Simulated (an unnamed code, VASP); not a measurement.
## AlGa3N4 in VASP and in the unnamed code

File POSCAR:

```
AlGa3N4
1.0
    4.3313841192      0.0000000000      0.0000000000
    0.0000000000      4.5139338547      0.0000000000
    0.0000000000      0.0000000000      4.5139338547
Al Ga N
1 3 4
Direct
    0.0000000000      0.0000000000      0.0000000000
    0.5000000000      0.5000000000      0.0000000000
    0.5000000000      0.0000000000      0.5000000000
    0.0000000000      0.5000000000      0.5000000000
    0.7556950751      0.7552042816      0.2447957184
    0.7556950751      0.2447957184      0.7552042816
    0.2443049249      0.7552042816      0.7552042816
    0.2443049249      0.2447957184      0.2447957184
```

File INCAR.step1:

```
SYSTEM = AlGa3N4
ALGO     = Normal         ! electronic algorithm
EDIFF    = 1E-4           ! SCF threshold, eV
ENCUT    = 520            ! plane-wave cutoff, eV
GGA      = PE             ! functional
ISMEAR   = 0              ! smearing method
LASPH    = .True.         ! aspherical terms in the spheres
LCHARG   = .False.        ! write CHGCAR
LREAL    = .False.        ! projectors in reciprocal space
LWAVE    = .True.         ! write WAVECAR
NBANDS   = 41             ! bands
NELM     = 60             ! most SCF steps
PREC     = Accurate       ! precision mode
SIGMA    = 0.02           ! smearing width, eV
```

INCAR.step2

```
SYSTEM = AlGa3N4
ALGO     = Normal         ! electronic algorithm
EDIFF    = 1E-7           ! SCF threshold, eV
ENCUT    = 520            ! plane-wave cutoff, eV
ISIF     = 2              ! what is computed and relaxed
ISMEAR   = 0              ! smearing method
ISTART   = 1            
LASPH    = .True.         ! aspherical terms in the spheres
LCHARG   = .True.         ! write CHGCAR
LELF     = .True.         ! ELF
LMIXTAU  = .True.       
LREAL    = .False.        ! projectors in reciprocal space
LVHAR    = .True.       
LWAVE    = .False.        ! write WAVECAR
METAGGA  = R2SCAN         ! meta-GGA
NBANDS   = 41             ! bands
NELM     = 60             ! most SCF steps
PREC     = Accurate       ! precision mode
SIGMA    = 0.02           ! smearing width, eV
```

File KPOINTS:

```
k-points
0
Gamma
  6 6 6
  0 0 0
```

Input for the unnamed code:

```yaml
crystal:
  lattice:
    - [4.3313841192, 0.0, 0.0]
    - [0.0, 4.5139338547, 0.0]
    - [0.0, 0.0, 4.5139338547]
  atoms:
    - { symbol: Al, position: [0.0, 0.0, 0.0] }
    - { symbol: Ga, position: [0.5, 0.5, 0.0] }
    - { symbol: Ga, position: [0.5, 0.0, 0.5] }
    - { symbol: Ga, position: [0.0, 0.5, 0.5] }
    - { symbol: "N", position: [0.7556950751, 0.7552042816, 0.2447957184] }
    - { symbol: "N", position: [0.7556950751, 0.2447957184, 0.7552042816] }
    - { symbol: "N", position: [0.2443049249, 0.7552042816, 0.7552042816] }
    - { symbol: "N", position: [0.2443049249, 0.2447957184, 0.2447957184] }
basis:
  ecutwfc: 500
kpoints:
  mp_grid: { grid: [6, 6, 6] }
  band_path: { path: [VBM, CBM], npoints: 2 }
hamiltonian:
  xc: r2scan
scf:
  occupations: { method: gaussian, width: 0.02 }
output:
  forces: true
  stress: true
  eigenvalues: true
checkpoint:
  read: start.run
  write: ck
  compress: false
  write_wavefunctions: false
  write_every: 100000
```

Alike in both runs: task single point; functional r2SCAN; k mesh 6 × 6 × 6; occupations gaussian, width 0.02 eV; no spin polarisation.

|  | VASP | unnamed code |
| --- | --- | --- |
| version | VASP 6.6.1 | unnamed code |
| potentials or method | VASP PAW PBE potentials, release 64 (Al, Ga_d, N) | scalar-relativistic, plane waves, PAW |
| plane-wave cutoff (eV) | 520 | 500 |
| valence electrons in the cell | 62 | 62 |

```csv
,VASP,unnamed code,unnamed code less VASP
gap on the k mesh at the Fermi level (eV),2.76,2.76,0.000
least direct gap on the mesh (eV),2.76,2.76,0.000
pressure (GPa),2.4,1.7,-0.69
"traceless stress, the component that is largest in VASP (GPa)",3.30,3.32,+0.022
rms of the force components (eV/Å),0.033,0.001,-0.0325
```

VASP's potentials were made for PBE, not for r2SCAN. Atom by atom the forces differ by 0.034 eV/Å (rms over components).

Run times:

- unnamed code: 72 s of wall time on 2 threads of an AMD EPYC (Zen 3), started by `dft run input.yaml --threads 2 --pin off --max-ram 5120MiB --backend cpu --events-out ev --progress --plain --runs-dir out`.

Each time is that of a single run on a shared host, so it is rough. A run may also have computed things that aren't shown. The unnamed code was a development build. These times show the scale of the cost.
